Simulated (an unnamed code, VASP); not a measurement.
## Al2O3: VASP beside the unnamed code

```
Al O
1.0
     2.36436    1.36506    4.29655
    -2.36436    1.36506    4.29655
     0.00000   -2.73013    4.29655
Al O
4 6
Direct
  0.35198 0.35198 0.35198
  0.14802 0.14802 0.14802
  0.64802 0.64802 0.64802
  0.85198 0.85198 0.85198
  0.55583 0.94417 0.25000
  0.25000 0.55583 0.94417
  0.94417 0.25000 0.55583
  0.44417 0.05583 0.75000
  0.75000 0.44417 0.05583
  0.05583 0.75000 0.44417
```

Alike in both runs: functional LDA; k mesh 9 × 9 × 9; occupations gaussian, width 0.02 eV; no spin polarisation.

The unnamed code relaxed the structure, and its values are those at the end. VASP's run is a single point on that final structure, the one shown.

|  | VASP | unnamed code |
| --- | --- | --- |
| version | VASP 6.6.1 | unnamed code |
| potentials or method | VASP PAW LDA potentials, release 64 (Al, O), cutoff 520 eV | scalar-relativistic, plane waves, PAW |
| valence electrons in the cell | 48 | 48 |

```csv
,VASP,unnamed code,unnamed code less VASP
gap on the k mesh at the Fermi level (eV),6.45,6.44,-0.006
least direct gap on the mesh (eV),6.45,6.44,-0.006
pressure (GPa),0.9,0.0,-0.91
```

LDA's correlation is that of Perdew and Zunger in VASP and of Perdew and Wang (1992) in the unnamed code.

Run times:

- unnamed code: 16 s of wall time on 8 threads of an Intel Xeon Platinum 8259CL (Skylake/Cascade Lake), started by `dft run input.yaml --threads 8 --pin off --max-ram 22528MiB --backend cpu --events-out ev --progress --plain --runs-dir out`.

Each time is that of a single run on a host shared with other jobs, which can slow it. The unnamed code's time covers its whole relaxation, of 8 steps. The unnamed code was a development build.
